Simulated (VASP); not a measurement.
# Si4W2Cl in VASP: notebook

Si4W2Cl is run at these levels: PBE; tasks: single point.

All numbers are computed with VASP 6.6.1; they aren't measurements. Logs are shortened: lines on timing, memory, paths and dates and some standing lists are left out, and cuts for length are marked.

**1. The cell of the first run**

The cell holds a slab with vacuum, 7 atoms: a = 3.229 Å, b = 3.229 Å, c = 21.937 Å, α = 90.00°, β = 90.00°, γ = 90.00°.

**2. Single point, PBE**

INCAR reads:

```
PREC = Accurate ; ENCUT = 520
EDIFF = 1E-6 ; ISMEAR = 0
SIGMA = 0.1 ; LREAL = F
LASPH = T ; NELM = 80
ALGO = Normal ; ISIF = 2
LWAVE = F ; LCHARG = F
LDIPOL = T ; IDIPOL = 3
DIPOL = 0.5 0.5 0.363 ; GGA = PE
NBANDS = 34
```

KPOINTS reads:

```
regular mesh
0
Gamma
  8 8 1
```

POSCAR reads:

```
Si4W2Cl
1.0
    3.2290359795      0.0000000000      0.0000000000
    0.0000000000      3.2290359795      0.0000000000
    0.0000000000      0.0000000000     21.9368337387
Si W Cl
4 2 1
Direct
    0.0000000000      0.0000000000      0.1823417202
    0.0000000000      0.0000000000      0.3010024140
    0.5000000000      0.5000000000      0.3590131320
    0.5000000000      0.5000000000      0.4757675544
    0.5000000000      0.5000000000      0.2416720671
    0.0000000000      0.0000000000      0.4178417948
    0.5000000000      0.7500000000      0.5651388074
```

Potentials or basis: VASP PAW PBE potentials, release 64 (Si, W_sv, Cl).

The run is started by

```sh
$ cat potpaw_PBE.64/Si/POTCAR potpaw_PBE.64/W_sv/POTCAR potpaw_PBE.64/Cl/POTCAR > POTCAR
$ mpirun -np 1 vasp_std > vasp.out
```

OUTCAR:

```text
PREC = Accurate
   ENCUT = 520
   EDIFF = 1E-6
   ISMEAR = 0
   LREAL = F
   LASPH = T
   NELM = 80
   ISIF = 2
   GGA = PE

 ion  position               nearest neighbor table
   1  0.000  0.000  0.182-   2 2.60   5 2.63   5 2.63   5 2.63   5 2.63
   2  0.000  0.000  0.301-   6 2.56   1 2.60   3 2.61   3 2.61   3 2.61   3 2.61   5 2.63   5 2.63
                             5 2.63   5 2.63
   3  0.500  0.500  0.359-   4 2.56   5 2.57   2 2.61   2 2.61   2 2.61   2 2.61   6 2.62   6 2.62
                             6 2.62   6 2.62
   4  0.500  0.500  0.476-   7 2.12   3 2.56   6 2.61   6 2.61   6 2.61   6 2.61
   5  0.500  0.500  0.242-   3 2.57   1 2.63   1 2.63   1 2.63   1 2.63   2 2.63   2 2.63   2 2.63
                             2 2.63
   6  0.000  0.000  0.418-   2 2.56   4 2.61   4 2.61   4 2.61   4 2.61   3 2.62   3 2.62   3 2.62
                             3 2.62
   7  0.500  0.750  0.565-   4 2.12

  LATTYP: Found a simple tetragonal cell.
 ALAT       =     3.2290359795
 C/A-ratio  =     6.7936170046

  Lattice vectors:

 A1 = (   3.2290359795,   0.0000000000,   0.0000000000)
 A2 = (   0.0000000000,   3.2290359795,   0.0000000000)
 A3 = (   0.0000000000,   0.0000000000,  21.9368337387)

Analysis of symmetry for initial positions (statically):
=====================================================================
 Subroutine PRICEL returns:
 Original cell was already a primitive cell.

 Routine SETGRP: Setting up the symmetry group for a
 simple tetragonal supercell.

 Subroutine GETGRP returns: Found  2 space group operations
 (whereof  2 operations were pure point group operations)
 out of a pool of 16 trial point group operations.

The static configuration has the point symmetry C_1h.

Analysis of symmetry for dynamics (positions and initial velocities):
=====================================================================
 Subroutine PRICEL returns:
 Original cell was already a primitive cell.

 Routine SETGRP: Setting up the symmetry group for a
 simple tetragonal supercell.

 Subroutine GETGRP returns: Found  2 space group operations
 (whereof  2 operations were pure point group operations)
 out of a pool of 16 trial point group operations.

The dynamic configuration has the point symmetry C_1h.

 Subroutine INISYM returns: Found  2 space group operations
 (whereof  2 operations are pure point group operations),
 and found     1 'primitive' translations

----------------------------------------------------------------------------------------

                                     Primitive cell

  volume of cell :     228.7282

  direct lattice vectors                    reciprocal lattice vectors
     3.229035979  0.000000000  0.000000000     0.309689953  0.000000000  0.000000000
     0.000000000  3.229035979  0.000000000     0.000000000  0.309689953  0.000000000
     0.000000000  0.000000000 21.936833739     0.000000000  0.000000000  0.045585430

  length of vectors
     3.229035979  3.229035979 21.936833739     0.309689953  0.309689953  0.045585430

  position of ions in fractional coordinates (direct lattice)
     0.000000000  0.000000000  0.182341720
     0.000000000  0.000000000  0.301002414
     0.500000000  0.500000000  0.359013132
     0.500000000  0.500000000  0.475767554
     0.500000000  0.500000000  0.241672067
     0.000000000  0.000000000  0.417841795
     0.500000000  0.750000000  0.565138807

  ion indices of the primitive-cell ions
   primitive index   ion index
                 1           1
                 2           2
                 3           3
                 4           4
                 5           5
                 6           6
                 7           7

----------------------------------------------------------------------------------------

 KPOINTS: regular mesh

Automatic generation of k-mesh.
 Grid dimensions read from file:
 generate k-points for:    8    8    1

 Generating k-lattice:

  Cartesian coordinates                     Fractional coordinates (reciprocal lattice)
     0.038711244  0.000000000  0.000000000     0.125000000  0.000000000  0.000000000
     0.000000000  0.038711244  0.000000000     0.000000000  0.125000000  0.000000000
     0.000000000  0.000000000  0.045585430     0.000000000  0.000000000  1.000000000

  Length of vectors
     0.038711244  0.038711244  0.045585430

  Shift w.r.t. Gamma in fractional coordinates (k-lattice)
     0.000000000  0.000000000  0.000000000

 Subroutine IBZKPT returns following result:
 ===========================================

 Found     25 irreducible k-points:

 Following reciprocal coordinates:
            Coordinates               Weight
  0.000000  0.000000  0.000000      1.000000
  0.125000  0.000000  0.000000      2.000000
  0.000000  0.125000  0.000000      2.000000
  0.250000  0.000000  0.000000      2.000000
  0.000000  0.250000  0.000000      2.000000
  0.375000  0.000000  0.000000      2.000000
[... 16 lines left out ...]
  0.500000  0.375000  0.000000      2.000000
 -0.375000  0.500000  0.000000      2.000000
   k-points           NKPTS =     25   k-points in BZ     NKDIM =     25   number of bands    NBANDS=     34
   number of dos      NEDOS =    301   number of ions     NIONS =      7
   total plane-waves  NPLWV =  96768
   dimension x,y,z NGX =    24 NGY =   24 NGZ =  168
   dimension x,y,z NGXF=    48 NGYF=   48 NGZF=  336
   ions per type =               4   2   1
   NGX,Y,Z   is equivalent  to a cutoff of  12.36, 12.36, 12.73 a.u.
   NGXF,Y,Z  is equivalent  to a cutoff of  24.71, 24.71, 25.46 a.u.
 SYSTEM =  unknown system
   PREC   = accura    normal or accurate (medium, high low for compatibility)
   ISTART =      0    job   : 0-new  1-cont  2-samecut
   ICHARG =      2    charge: 1-file 2-atom 10-const
   ISPIN  =      1    spin polarized calculation?
   LNONCOLLINEAR =      F non collinear calculations
   LSORBIT =      F    spin-orbit coupling
   LASPH  =      T    aspherical Exc in radial PAW
   ENCUT  =  520.0 eV  38.22 Ry    6.18 a.u.   6.00  6.00 40.79*2*pi/ulx,y,z
   NELM   =     80;   NELMIN=  2; NELMDL= -5     # of ELM steps
   EDIFF  = 0.1E-05   stopping-criterion for ELM
   LREAL  =      F    real-space projection
   EDIFFG = 0.1E-04   stopping-criterion for IOM
   NSW    =      0    number of steps for IOM
   IBRION =     -1    ionic relax: 0-MD 1-quasi-New 2-CG
   NFREE  =      0    steps in history (QN), initial steepest desc. (CG)
   ISIF   =      2    stress and relaxation
   ISYM   =      2    0-nonsym 1-usesym 2-fastsym
   POTIM  = 0.5000    time-step for ionic-motion
   TEBEG  =    0.0;   TEEND  =   0.0 temperature during run
   PSTRESS=    0.0 pullay stress
   NELECT =      51.0000    total number of electrons
   NUPDOWN=      -1.0000    fix difference up-down
   EMIN   =  10.00;   EMAX   =-10.00  energy-range for DOS
   EFERMI =   0.00;   METHOD = LEGACY
   ISMEAR =     0;   SIGMA  =   0.10  broadening in eV -4-tet -1-fermi 0-gaus
   EFERMI_NEDOS =   21; number of points for ismear=-14 and -15
   IALGO  =     38    algorithm
   IMIX   =      4    mixing-type and parameters
     AMIX     =   0.40;   BMIX     =  1.00
     AMIX_MAG =   1.60;   BMIX_MAG =  1.00
  volume/ion in A,a.u.               =      32.68       220.50
  Fermi-wavevector in a.u.,A,eV,Ry     =   0.992716  1.875961 13.408336  0.985485
  Thomas-Fermi vector in A             =   2.124547
   LORBIT       =      0    0 simple, 1 ext, 2 COOP (PROOUT), +10 PAW based schemes
   GGA     = PE    functional components
   LHFCALC =     F    Hartree Fock is set to
   AEXX    =    0.0000 exact exchange contribution
   IVDW    =     0    specifies the selected vdW correction
   LEPSILON=     F    determine dielectric tensor
   LRPA    =     F    only Hartree local field effects (RPA)
 non-spin polarized calculation
 Gauss-broadening in eV      SIGMA  =   0.10
  energy-cutoff  :      520.00
  volume of cell :      228.73
 maximum number of plane-waves:      6214
   NGX = 13   NGY = 13   NGZ = 81

 dipolmoment           0.000000      0.000000     -0.302338 electrons x Angstroem

 number of electron      50.9999997 magnetization

 dipolmoment           0.000000      0.000000      0.059023 electrons x Angstroem

 Free energy of the ion-electron system (eV)
  ---------------------------------------------------
  ext. energy  EPLUGINS =         0.00000000
  ---------------------------------------------------
  free energy    TOTEN  =       -49.94620519 eV

  energy without entropy =      -49.91901983  energy(sigma->0) =      -49.93261251

 E-fermi :   1.8535     XC(G=0):  -6.1479

 val. band max:        1.8426046888   @ k =   0.3750   0.2500   0.0000
 cond. band min:       1.8556376533   @ k =   0.0000   0.3750   0.0000
 fundamental gap:      0.0130329645
 Fermi energy:         1.8535054556

 k-point     1 :       0.0000    0.0000    0.0000
  band No.  band energies     occupation
      1     -72.0005      2.00000
      2     -71.8962      2.00000
      3     -36.2503      2.00000
      4     -36.2281      2.00000
      5     -36.2197      2.00000
      6     -36.1508      2.00000
[... 26 lines left out ...]
     33       5.8390      0.00000
     34       6.1851      0.00000

 k-point     2 :       0.1250    0.0000    0.0000
  band No.  band energies     occupation
      1     -71.9995      2.00000
      2     -71.8952      2.00000
      3     -36.2500      2.00000
      4     -36.2469      2.00000
      5     -36.2252      2.00000
      6     -36.1475      2.00000
[... 26 lines left out ...]
     33       6.2124      0.00000
     34       6.2196      0.00000

 k-point     3 :       0.0000    0.1250    0.0000
  band No.  band energies     occupation
      1     -71.9995      2.00000
      2     -71.8952      2.00000
      3     -36.2603      2.00000
      4     -36.2451      2.00000
      5     -36.2168      2.00000
      6     -36.1475      2.00000
[... 26 lines left out ...]
     33       6.1539      0.00000
     34       6.2184      0.00000

 k-point     4 :       0.2500    0.0000    0.0000
  band No.  band energies     occupation
      1     -71.9970      2.00000
      2     -71.8928      2.00000
      3     -36.3227      2.00000
      4     -36.2387      2.00000
      5     -36.2182      2.00000
      6     -36.2086      2.00000
[... 26 lines left out ...]
     33       6.2274      0.00000
     34       6.5481      0.00000

 k-point     5 :       0.0000    0.2500    0.0000
  band No.  band energies     occupation
      1     -71.9970      2.00000
      2     -71.8928      2.00000
      3     -36.3320      2.00000
      4     -36.2378      2.00000
      5     -36.2099      2.00000
      6     -36.2092      2.00000
[... 621 lines left out ...]
 k-point    22 :       0.3750    0.3750    0.0000
  band No.  band energies     occupation
      1     -71.9887      2.00000
      2     -71.8845      2.00000
      3     -36.3802      2.00000
      4     -36.3704      2.00000
      5     -36.2582      2.00000
      6     -36.2555      2.00000
[... 26 lines left out ...]
     33       5.8510      0.00000
     34       6.5467      0.00000

 k-point    23 :       0.5000    0.3750    0.0000
  band No.  band energies     occupation
      1     -71.9877      2.00000
      2     -71.8835      2.00000
      3     -36.3989      2.00000
      4     -36.3759      2.00000
      5     -36.2846      2.00000
      6     -36.2531      2.00000
[... 26 lines left out ...]
     33       5.3906      0.00000
     34       6.1519      0.00000

 k-point    24 :      -0.3750    0.5000    0.0000
  band No.  band energies     occupation
      1     -71.9877      2.00000
      2     -71.8835      2.00000
      3     -36.4083      2.00000
      4     -36.3665      2.00000
      5     -36.2852      2.00000
      6     -36.2526      2.00000
[... 26 lines left out ...]
     33       5.5163      0.00000
     34       6.1678      0.00000

 [... further k-points ...]

------------------------ aborting loop because EDIFF is reached ----------------------------------------

 vacuum level on the upper side and lower side of the slab       (xc-potential included)         0.296        -0.648

  FORCE on cell =-STRESS in cart. coord.  units (eV):
  Direction    XX          YY          ZZ          XY          YZ          ZX
  --------------------------------------------------------------------------------------
  -------------------------------------------------------------------------------------
  Total       -0.1045053     -0.6008244      0.3323699      0.0000000     -1.7805804      0.0000000
  in kB       -0.7320303     -4.2086073      2.3281586      0.0000000    -12.4724696      0.0000000
  external PRESSURE =      -0.8708263 kB  Pullay stress =       0.0000000 kB

 VOLUME and BASIS-vectors are now :
 -----------------------------------------------------------------------------
  energy-cutoff  :      520.00
  volume of cell :      228.73
      direct lattice vectors                 reciprocal lattice vectors
     3.229035979  0.000000000  0.000000000     0.309689953  0.000000000  0.000000000
     0.000000000  3.229035979  0.000000000     0.000000000  0.309689953  0.000000000
     0.000000000  0.000000000 21.936833739     0.000000000  0.000000000  0.045585430

 POSITION                                       TOTAL-FORCE (eV/Angst)
 -----------------------------------------------------------------------------------
      0.00000      0.00000      4.00000         0.000000     -0.001196      0.447282
      0.00000      0.00000      6.60304         0.000000      0.012407     -0.553751
      1.61452      1.61452      7.87561         0.000000      0.005593     -0.380869
      1.61452      1.61452     10.43683         0.000000      0.336349      0.672456
      1.61452      1.61452      5.30152         0.000000     -0.005378      0.000623
      0.00000      0.00000      9.16613         0.000000      0.331814     -0.161307
      1.61452      2.42178     12.39736         0.000000     -0.679589     -0.024433
 -----------------------------------------------------------------------------------
    total drift:                                0.000000     -0.000023     -0.000244

  FREE ENERGIE OF THE ION-ELECTRON SYSTEM (eV)
  ---------------------------------------------------
  free  energy   TOTEN  =       -49.9462051850 eV

  energy  without entropy=      -49.9190198268  energy(sigma->0) =      -49.93261251

 vacuum level on the upper side and lower side of the slab         7.168         6.232
```

It took 10 min on 1 thread of Intel Xeon 8259CL, shared host; peak memory 0.41 GiB.

Results:

- Free energy: -49.9462 eV
- Largest force: 0.752 eV/Å
- Band gap on the k mesh: zero (an odd number of electrons rules out a gap without spin polarisation)

Forces on the atoms (eV/Å):
```
Si   0.000 -0.001  0.447
Si   0.000  0.012 -0.554
Si   0.000  0.006 -0.381
Si   0.000  0.336  0.672
W    0.000 -0.005  0.001
W    0.000  0.332 -0.161
Cl   0.000 -0.680 -0.024
```

Caveat: spin-orbit coupling is left out, which moves the levels of the heavy elements; an odd number of electrons without spin polarisation forces a metal; a magnetic or distorted state may lie lower.

(Continued in part 2 of 2.)

The gap in the log of VASP goes by the Fermi energy; the results here count the filled bands.